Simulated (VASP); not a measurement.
Set up this calculation in VASP 6.6.1, as the native input.

```yaml
Task: electric field gradients
Functional: PBEsol
Potentials_or_basis: VASP PAW PBE potentials, release 64 (Li_sv)
Cutoff: 520 eV
k_mesh: 12 × 12 × 12
Occupations: fermi-dirac, width 0.05 eV
Spin: no spin polarisation
Dipole_correction: no
Further_INCAR_settings: ALGO = Normal; EDIFF = 1e-08; NBANDS = 12
```

The structure of Li lies in POSCAR:

```
Li
1.0
    1.5929163707      0.9408749900      7.6005283998
   -1.5080815607      0.9253700004      7.5850234102
    0.0289896900     -1.7524204905      7.5793481900
Li
3
Direct
    0.0000000000      0.0000000000      0.0000000000
    0.2220000000      0.2220000000      0.2220000000
    0.7780000000      0.7780000000      0.7780000000
```

This cell differs from its parent crystal: equal xy, yz and zx shear strains of +1 %.

These files were run (other wordings do the same):

INCAR

```
SYSTEM = Li
  PREC = Accurate
  ENCUT = 520
  EDIFF = 1E-8
  ISMEAR = -1
  SIGMA = 0.05
  LREAL = .FALSE.
  LASPH = .TRUE.
  NELM = 60
  ALGO = Normal
  ISIF = 2
  LWAVE = .FALSE.
  LCHARG = .FALSE.
  GGA = PS
  LEFG = .TRUE.
  NBANDS = 12
```

KPOINTS

```
regular mesh
0
G
  12 12 12
  0 0 0
```

Potentials or basis: VASP PAW PBE potentials, release 64 (Li_sv).

Launch:

```sh
$ cat potpaw_PBE.64/Li_sv/POTCAR > POTCAR
$ mpirun -np 1 vasp_std > vasp.out
```

It gave:

| Property | Result |
| --- | --- |
| Largest force | 0.010 eV/Å |
| Band gap on the k mesh | zero (an odd number of electrons rules out a gap without spin polarisation) |
| Largest electric field gradient by atom | Li -0.08, +0.09 (each value once) V/Å² |

Caveat: the cell differs from its parent crystal (equal xy, yz and zx shear strains of +1 %); without QUAD_EFG the Cq values of the log hold for a quadrupole moment of 1 mb, not for the nuclei; the PAW data sets were made with another functional, which shifts forces and pressure a little.

It took 54 min on 1 thread of Intel Xeon 8481C (shared host), peak memory 0.82 GiB.
